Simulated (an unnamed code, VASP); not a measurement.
## One calculation of Li2S, two programs

POSCAR

```
Li2S
1.0
    0.0000000000      2.8452833938      2.8452833938
    2.8452833938      0.0000000000      2.8452833938
    2.8452833938      2.8452833938      0.0000000000
Li S
2 1
Direct
    0.2500000000      0.2500000000      0.1957347552
    0.7500000000      0.7500000000      0.6957347552
    0.0000000000      0.0000000000      0.0234934996
```

Contents of INCAR.step1:

```
SYSTEM = Li2S
  PREC = Accurate
  ENCUT = 520
  ISMEAR = 0
  SIGMA = 0.05
  LREAL = .FALSE.
  LASPH = .TRUE.
  NELM = 100
  NBANDS = 13
  GGA = PE
  ALGO = Normal
  EDIFF = 1E-4
  LWAVE = .TRUE.
  LCHARG = .FALSE.
```

The input INCAR.step2:

```
SYSTEM = Li2S
  PREC = Accurate
  ENCUT = 520
  EDIFF = 1E-7
  ISMEAR = 0
  SIGMA = 0.05
  LREAL = .FALSE.
  LASPH = .TRUE.
  NELM = 100
  ALGO = Normal
  ISIF = 2
  LWAVE = .FALSE.
  LCHARG = .TRUE.
  METAGGA = R2SCAN
  LMIXTAU = .TRUE.
  LELF = .TRUE.
  LVHAR = .TRUE.
  NBANDS = 13
  ISTART = 1
```

The input KPOINTS:

```
Automatic mesh
0
G
  8 8 8
  0 0 0
```

Input for the unnamed code:

```yaml
crystal:
  lattice:
    - [0.0, 2.8452833938, 2.8452833938]
    - [2.8452833938, 0.0, 2.8452833938]
    - [2.8452833938, 2.8452833938, 0.0]
  atoms:
    - { symbol: Li, position: [0.25, 0.25, 0.1957347552] }
    - { symbol: Li, position: [0.75, 0.75, 0.6957347552] }
    - { symbol: S, position: [0.0, 0.0, 0.0234934996] }
basis:
  ecutwfc: 520.0
kpoints:
  mp_grid: { grid: [8, 8, 8] }
hamiltonian:
  xc: r2scan
scf:
  occupations: { method: gaussian, width: 0.05 }
output:
  forces: true
  stress: true
  eigenvalues: true
```

Change from the starting cell: mode 4 frozen in at -0.154 Å and mode 5 at -0.154 Å (largest displacements).

Alike in both runs: task single point; functional r2SCAN; k mesh 8 × 8 × 8; occupations gaussian, width 0.05 eV; no spin polarisation.

|  | VASP | unnamed code |
| --- | --- | --- |
| version | VASP 6.6.1 | unnamed code |
| potentials or method | VASP PAW PBE potentials, release 64 (Li_sv, S), cutoff 520 eV | scalar-relativistic, plane waves, PAW |
| valence electrons in the cell | 12 | 12 |

|  | VASP | unnamed code | unnamed code less VASP |
| --- | --- | --- | --- |
| gap on the k mesh at the Fermi level (eV) | 3.72 | 3.74 | +0.016 |
| least direct gap on the mesh (eV) | 4.93 | 4.86 | -0.072 |
| rms of the force components (eV/Å) | 0.618 | 0.605 | -0.0134 |

VASP's potentials were made for PBE, not for r2SCAN. Atom by atom the forces differ by 0.014 eV/Å (rms over components).

Noted on VASP's run: the cutoff is short for stress, so the pressure is rough.

Run times:

|  | unnamed code | VASP |
| --- | --- | --- |
| wall time | 12 s | not given |
| run on | 1 thread | 1 core |
| processor | Arm Neoverse V1 | AMD EPYC 7R13 (Zen 3) |
| launch command | `dft run input.yaml --threads 1 --pin off --max-ram 2048MiB --backend cpu --events-out ev --progress --plain --runs-dir out` | `mpirun -np 1 vasp_std > vasp.out` |

Each run was timed once on a host shared with other jobs, which can slow it. A time includes anything else that the run computed. The unnamed code was a development build.
